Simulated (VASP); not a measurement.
# Mn (Im-3m) in VASP: a series of runs

Mn is run at these levels: PBE+D3(BJ); tasks: single point, relaxation of cell and atoms.

All numbers are computed with VASP 6.6.1; they aren't measurements. Logs are shortened: lines on timing, memory, paths and dates and some standing lists are left out, and cuts for length are marked.

## Step 1: The cell of the first run

Symmetry: Im-3m, No. 229, cubic system. Conventional cell: a = 3.919 Å, b = 3.919 Å, c = 3.919 Å, α = 90.00°, β = 90.00°, γ = 90.00°. Mn (site symmetry m-3m) has 14 Mn at 3.39 to 3.92 Å within 4.5 Å.

This isn't the form of Mn at room conditions, which is a 58-atom cubic cell.

## Step 2: Single point, PBE+D3(BJ), collinear spin, ferromagnetic start

Contents of INCAR:

```
SYSTEM = Mn
PREC     = Accurate       ! precision mode
ENCUT    = 520            ! plane-wave cutoff, eV
EDIFF    = 1E-6           ! SCF threshold, eV
ISMEAR   = 0              ! smearing method
SIGMA    = 0.1            ! smearing width, eV
LREAL    = .FALSE.        ! projectors in reciprocal space
LASPH    = .TRUE.         ! aspherical terms in the spheres
NELM     = 150            ! most SCF steps
ALGO     = Normal         ! electronic algorithm
ISIF     = 2              ! what is computed and relaxed
LWAVE    = .FALSE.        ! write WAVECAR
LCHARG   = .FALSE.        ! write CHGCAR
ISPIN    = 2              ! spin polarisation
MAGMOM   = 4.88           ! initial moments
LORBIT   = 11             ! projections on sites
LMAXMIX  = 4              ! l up to which the mixer works
GGA      = PE             ! functional
IVDW     = 12             ! dispersion correction
NBANDS   = 16             ! bands
```

Contents of KPOINTS:

```
regular mesh
0
G
  16 16 16
  0 0 0
```

Contents of POSCAR:

```
Mn
1.0
   -1.9597047412      1.9597047412      1.9597047412
    1.9597047412     -1.9597047412      1.9597047412
    1.9597047412      1.9597047412     -1.9597047412
Mn
1
Direct
    0.0000000000      0.0000000000      0.0000000000
```

Potentials or basis: VASP PAW PBE potentials, release 64 (Mn_pv).

The run is started by

```bash
$ cat potpaw_PBE.64/Mn_pv/POTCAR > POTCAR
$ mpirun -np 1 vasp_std > vasp.out
```

OUTCAR:

```text
SYSTEM = Mn
   PREC = Accurate
   ENCUT = 520
   EDIFF = 1E-6
   ISMEAR = 0
   LREAL = .FALSE.
   LASPH = .TRUE.
   NELM = 150
   ISIF = 2
   ISPIN = 2
   LORBIT = 11
   GGA = PE
   IVDW = 12
 IVDW          = 12

 ion  position               nearest neighbor table
   1  0.000  0.000  0.000-

  LATTYP: Found a body centered cubic cell.
 ALAT       =     3.9194094824

  Lattice vectors:

 A1 = (  -1.9597047412,   1.9597047412,   1.9597047412)
 A2 = (   1.9597047412,  -1.9597047412,   1.9597047412)
 A3 = (   1.9597047412,   1.9597047412,  -1.9597047412)

Analysis of symmetry for initial positions (statically):
=====================================================================
 Subroutine PRICEL returns:
 Original cell was already a primitive cell.

 Routine SETGRP: Setting up the symmetry group for a
 body centered cubic supercell.

 Subroutine GETGRP returns: Found 48 space group operations
 (whereof 48 operations were pure point group operations)
 out of a pool of 48 trial point group operations.

The static configuration has the point symmetry O_h .

Analysis of symmetry for dynamics (positions and initial velocities):
=====================================================================
 Subroutine PRICEL returns:
 Original cell was already a primitive cell.

 Routine SETGRP: Setting up the symmetry group for a
 body centered cubic supercell.

 Subroutine GETGRP returns: Found 48 space group operations
 (whereof 48 operations were pure point group operations)
 out of a pool of 48 trial point group operations.

The dynamic configuration has the point symmetry O_h .

Analysis of structural, dynamic, and magnetic symmetry:
=====================================================================
 Subroutine PRICEL returns:
 Original cell was already a primitive cell.

 Routine SETGRP: Setting up the symmetry group for a
 body centered cubic supercell.

 Subroutine GETGRP returns: Found 48 space group operations
 (whereof 48 operations were pure point group operations)
 out of a pool of 48 trial point group operations.

The overall configuration has the point symmetry O_h .

 Subroutine INISYM returns: Found 48 space group operations
 (whereof 48 operations are pure point group operations),
 and found     1 'primitive' translations

----------------------------------------------------------------------------------------

                                     Primitive cell

  volume of cell :      30.1045

  direct lattice vectors                    reciprocal lattice vectors
    -1.959704741  1.959704741  1.959704741     0.000000000  0.255140476  0.255140476
     1.959704741 -1.959704741  1.959704741     0.255140476  0.000000000  0.255140476
     1.959704741  1.959704741 -1.959704741     0.255140476  0.255140476  0.000000000

  length of vectors
     3.394308180  3.394308180  3.394308180     0.360823121  0.360823121  0.360823121

  position of ions in fractional coordinates (direct lattice)
     0.000000000  0.000000000  0.000000000

  ion indices of the primitive-cell ions
   primitive index   ion index
                 1           1

----------------------------------------------------------------------------------------

 KPOINTS: regular mesh

Automatic generation of k-mesh.
 Grid dimensions read from file:
 generate k-points for:   16   16   16

 Generating k-lattice:

  Cartesian coordinates                     Fractional coordinates (reciprocal lattice)
     0.000000000  0.015946280  0.015946280     0.062500000  0.000000000  0.000000000
     0.015946280  0.000000000  0.015946280     0.000000000  0.062500000  0.000000000
     0.015946280  0.015946280  0.000000000     0.000000000  0.000000000  0.062500000

  Length of vectors
     0.022551445  0.022551445  0.022551445

  Shift w.r.t. Gamma in fractional coordinates (k-lattice)
     0.000000000  0.000000000  0.000000000

 Subroutine IBZKPT returns following result:
 ===========================================

 Found    145 irreducible k-points:

 Following reciprocal coordinates:
            Coordinates               Weight
  0.000000  0.000000  0.000000      1.000000
  0.062500  0.000000  0.000000     12.000000
  0.125000  0.000000  0.000000     12.000000
  0.187500  0.000000  0.000000     12.000000
  0.250000  0.000000  0.000000     12.000000
  0.312500  0.000000  0.000000     12.000000
[... 16 lines left out ...]
  0.187500  0.187500  0.000000     24.000000
  0.250000  0.187500 -0.000000     48.000000
 [... further k-points ...]
   k-points           NKPTS =    145   k-points in BZ     NKDIM =    145   number of bands    NBANDS=     16
   number of dos      NEDOS =    301   number of ions     NIONS =      1
   total plane-waves  NPLWV =  21952
   dimension x,y,z NGX =    28 NGY =   28 NGZ =   28
   dimension x,y,z NGXF=    56 NGYF=   56 NGZF=   56
   ions per type =               1
   NGX,Y,Z   is equivalent  to a cutoff of  13.71, 13.71, 13.71 a.u.
   NGXF,Y,Z  is equivalent  to a cutoff of  27.43, 27.43, 27.43 a.u.
 SYSTEM =  Mn
   PREC   = accura    normal or accurate (medium, high low for compatibility)
   ISTART =      0    job   : 0-new  1-cont  2-samecut
   ICHARG =      2    charge: 1-file 2-atom 10-const
   ISPIN  =      2    spin polarized calculation?
   LNONCOLLINEAR =      F non collinear calculations
   LSORBIT =      F    spin-orbit coupling
   LASPH  =      T    aspherical Exc in radial PAW
   ENCUT  =  520.0 eV  38.22 Ry    6.18 a.u.   6.31  6.31  6.31*2*pi/ulx,y,z
   NELM   =    150;   NELMIN=  2; NELMDL= -5     # of ELM steps
   EDIFF  = 0.1E-05   stopping-criterion for ELM
   LREAL  =      F    real-space projection
   EDIFFG = 0.1E-04   stopping-criterion for IOM
   NSW    =      0    number of steps for IOM
   IBRION =     -1    ionic relax: 0-MD 1-quasi-New 2-CG
   NFREE  =      0    steps in history (QN), initial steepest desc. (CG)
   ISIF   =      2    stress and relaxation
   ISYM   =      2    0-nonsym 1-usesym 2-fastsym
   POTIM  = 0.5000    time-step for ionic-motion
   TEBEG  =    0.0;   TEEND  =   0.0 temperature during run
   PSTRESS=    0.0 pullay stress
   NELECT =      13.0000    total number of electrons
   NUPDOWN=      -1.0000    fix difference up-down
   EMIN   =  10.00;   EMAX   =-10.00  energy-range for DOS
   EFERMI =   0.00;   METHOD = LEGACY
   ISMEAR =     0;   SIGMA  =   0.10  broadening in eV -4-tet -1-fermi 0-gaus
   EFERMI_NEDOS =   21; number of points for ismear=-14 and -15
   IALGO  =     38    algorithm
   IMIX   =      4    mixing-type and parameters
     AMIX     =   0.40;   BMIX     =  1.00
     AMIX_MAG =   1.60;   BMIX_MAG =  1.00
  volume/ion in A,a.u.               =      30.10       203.16
  Fermi-wavevector in a.u.,A,eV,Ry     =   1.237405  2.338357 20.832858  1.531172
  Thomas-Fermi vector in A             =   2.371974
   LORBIT       =     11    0 simple, 1 ext, 2 COOP (PROOUT), +10 PAW based schemes
   GGA     = PE    functional components
   LHFCALC =     F    Hartree Fock is set to
   AEXX    =    0.0000 exact exchange contribution
   IVDW    =    12    specifies the selected vdW correction
   LEPSILON=     F    determine dielectric tensor
   LRPA    =     F    only Hartree local field effects (RPA)
 spin polarized calculation
 Gauss-broadening in eV      SIGMA  =   0.10
  energy-cutoff  :      520.00
  volume of cell :       30.10
 maximum number of plane-waves:       856
 NGX is ok and might be reduce to    28
   NGX = 13   NGY = 13   NGZ = 13

 number of electron      13.0000012 magnetization       4.4545979

 Free energy of the ion-electron system (eV)
  ---------------------------------------------------
  ext. energy  EPLUGINS =         0.00000000
  ---------------------------------------------------
  free energy    TOTEN  =        -7.16056661 eV

  energy without entropy =       -7.15069000  energy(sigma->0) =       -7.15562831

 E-fermi :   2.3827     XC(G=0):  -8.8092

 val. band max:        2.3789035698   @ k =   0.3750   0.1250   0.0625
 cond. band min:       2.3929039517   @ k =  -0.4375   0.4375   0.1875
 fundamental gap:      0.0140003820
 Fermi energy:         2.3827246457

 spin component 1

 k-point     1 :       0.0000    0.0000    0.0000
  band No.  band energies     occupation
      1     -48.2006      1.00000
      2     -48.2006      1.00000
      3     -48.2006      1.00000
      4      -3.1624      1.00000
      5      -0.6701      1.00000
      6      -0.6701      1.00000
[... 8 lines left out ...]
     15      16.8873      0.00000
     16      18.6063      0.00000
[... 419 lines left out ...]
 k-point    24 :       0.2500    0.1875   -0.0000
  band No.  band energies     occupation
      1     -48.2121      1.00000
      2     -48.2057      1.00000
      3     -48.2018      1.00000
      4      -1.1364      1.00000
      5      -0.7989      1.00000
      6      -0.6124      1.00000
[... 8 lines left out ...]
     15      19.1431      0.00000
     16      21.6391      0.00000

 [... further k-points ...]

 spin component 2

 k-point     1 :       0.0000    0.0000    0.0000
  band No.  band energies     occupation
      1     -43.6939      1.00000
      2     -43.6939      1.00000
      3     -43.6939      1.00000
      4      -2.5052      1.00000
      5       3.2609      0.00000
      6       3.2609      0.00000
[... 8 lines left out ...]
     15      17.2133      0.00000
     16      18.7454      0.00000
[... 419 lines left out ...]
 k-point    24 :       0.2500    0.1875   -0.0000
  band No.  band energies     occupation
      1     -43.7087      1.00000
      2     -43.7004      1.00000
      3     -43.6955      1.00000
      4       0.2443      1.00000
      5       2.6744      0.00002
      6       2.8622      0.00000
[... 8 lines left out ...]
     15      19.8793      0.00000
     16      22.3879      0.00000

 [... further k-points ...]

------------------------ aborting loop because EDIFF is reached ----------------------------------------

 Edisp (eV)   -0.83162

 E8    (eV) :    -0.3804

  FORCE on cell =-STRESS in cart. coord.  units (eV):
  Direction    XX          YY          ZZ          XY          YZ          ZX
  --------------------------------------------------------------------------------------
  -------------------------------------------------------------------------------------
  Total       0.00139     0.00139     0.00139    -0.00000    -0.00000     0.00000
  in kB       0.07380     0.07380     0.07380    -0.00000    -0.00000     0.00000
  external pressure =        0.07 kB  Pullay stress =        0.00 kB

 VOLUME and BASIS-vectors are now :
 -----------------------------------------------------------------------------
  energy-cutoff  :      520.00
  volume of cell :       30.10
      direct lattice vectors                 reciprocal lattice vectors
    -1.959704741  1.959704741  1.959704741     0.000000000  0.255140476  0.255140476
     1.959704741 -1.959704741  1.959704741     0.255140476  0.000000000  0.255140476
     1.959704741  1.959704741 -1.959704741     0.255140476  0.255140476  0.000000000

 POSITION                                       TOTAL-FORCE (eV/Angst)
 -----------------------------------------------------------------------------------
      0.00000      0.00000      0.00000         0.000000      0.000000      0.000000
 -----------------------------------------------------------------------------------
    total drift:                               -0.000000     -0.000000     -0.000000

  FREE ENERGIE OF THE ION-ELECTRON SYSTEM (eV)
  ---------------------------------------------------
  free  energy   TOTEN  =        -7.9921869320 eV

  energy  without entropy=       -7.9823103154  energy(sigma->0) =       -7.98724862

 total charge

# of ion       s       p       d       tot
------------------------------------------
    1        0.261   6.075   4.859  11.194

 magnetization (x)

# of ion       s       p       d       tot
------------------------------------------
    1        0.028   0.007   4.195   4.230
```

It took 2.9 min on 1 thread of Intel Xeon 8259CL, shared host; peak memory 0.25 GiB.

Results:

| Quantity | Value |
| --- | --- |
| Free energy | -7.9922 eV |
| Pressure | 0.0 GPa |
| Net moment | 4.45 μB per cell |
| Site moments | Mn +4.23 μB |
| Valence electrons inside the program's atomic spheres | Mn 11.19 |
| Dispersion energy per atom | -0.832 eV |

Levels at points of the mesh, in eV from the Fermi level:
Spin up:
```
           k point  band 6  band 7  band 8  band 9  band 10  band 11  band 12  band 13
(0.00, 0.00, 0.00)   -3.05   -3.05   -2.60   -2.60    13.13    13.13    13.13    14.50
(0.50, 0.00, 0.00)   -2.64   -2.57   -2.38   -0.38     0.59     8.24     9.36    11.56
(0.50, 0.50, 0.50)   -2.45   -2.45   -2.45    3.83     3.83     3.83     5.29     7.45
```
Spin down:
```csv
k point,band 1,band 2,band 3,band 4,band 5,band 6,band 7,band 8
"(0.00, 0.00, 0.00)",-46.08,-46.08,-46.08,-4.89,0.88,0.88,0.88,1.35
"(0.50, 0.00, 0.00)",-46.10,-46.08,-46.08,-1.15,0.01,0.41,1.32,1.43
"(0.50, 0.50, 0.50)",-46.09,-46.09,-46.09,-0.33,-0.33,1.79,1.79,1.79
```

## Step 3: Relaxation of cell and atoms, PBE+D3(BJ), collinear spin, ferromagnetic start

Contents of INCAR:

```
SYSTEM = Mn
PREC = Accurate ; ENCUT = 600
EDIFF = 1E-6 ; ISMEAR = 0
SIGMA = 0.1 ; LREAL = .FALSE.
LASPH = .TRUE. ; NELM = 150
ALGO = Normal ; ISIF = 3
LWAVE = .FALSE. ; LCHARG = .FALSE.
ISPIN = 2 ; MAGMOM = 4.88
LORBIT = 11 ; LMAXMIX = 4
GGA = PE ; IVDW = 12
IBRION = 2 ; NSW = 80
EDIFFG = -0.01
```

KPOINTS is that of step 2.

POSCAR is that of step 2.

Potentials or basis: VASP PAW PBE potentials, release 64 (Mn_pv).

The run is started by

```bash
$ cat potpaw_PBE.64/Mn_pv/POTCAR > POTCAR
$ mpirun -np 1 vasp_std > vasp.out
```

Wall time 2.4 min (1 thread of Intel Xeon 8259CL, shared host); peak memory 0.25 GiB.

Results (log left out):

- Free energy: -7.9920 eV
- Pressure after relaxing: 0.0 GPa
- Net moment: 4.45 μB per cell
- Site moments: Mn +4.23 μB
- Valence electrons inside the program's atomic spheres: Mn 11.19
- Dispersion energy per atom: -0.832 eV

Final structure:
```
CELL_PARAMETERS angstrom
-1.95970 1.95970 1.95970
1.95970 -1.95970 1.95970
1.95970 1.95970 -1.95970
ATOMIC_POSITIONS crystal
Mn 0.00000 0.00000 0.00000
```

Levels at points of the mesh, in eV from the Fermi level:
Spin up:
| k point | band 6 | band 7 | band 8 | band 9 | band 10 | band 11 | band 12 |
| --- | --- | --- | --- | --- | --- | --- | --- |
| (0.00, 0.00, 0.00) | -3.05 | -3.05 | -2.60 | -2.60 | 13.13 | 13.13 | 13.13 |
| (0.50, 0.00, 0.00) | -2.64 | -2.57 | -2.38 | -0.38 | 0.59 | 8.24 | 9.36 |
| (0.50, 0.50, 0.50) | -2.45 | -2.45 | -2.45 | 3.83 | 3.83 | 3.83 | 5.29 |
Spin down:
| k point | band 1 | band 2 | band 3 | band 4 | band 5 | band 6 | band 7 | band 8 | band 9 |
| --- | --- | --- | --- | --- | --- | --- | --- | --- | --- |
| (0.00, 0.00, 0.00) | -46.08 | -46.08 | -46.08 | -4.89 | 0.88 | 0.88 | 0.88 | 1.35 | 1.35 |
| (0.50, 0.00, 0.00) | -46.10 | -46.08 | -46.08 | -1.15 | 0.01 | 0.41 | 1.32 | 1.43 | 1.88 |
| (0.50, 0.50, 0.50) | -46.09 | -46.09 | -46.09 | -0.33 | -0.33 | 1.79 | 1.79 | 1.79 | 4.66 |

Caveat: the relaxation stopped at its first step, so nothing moved.
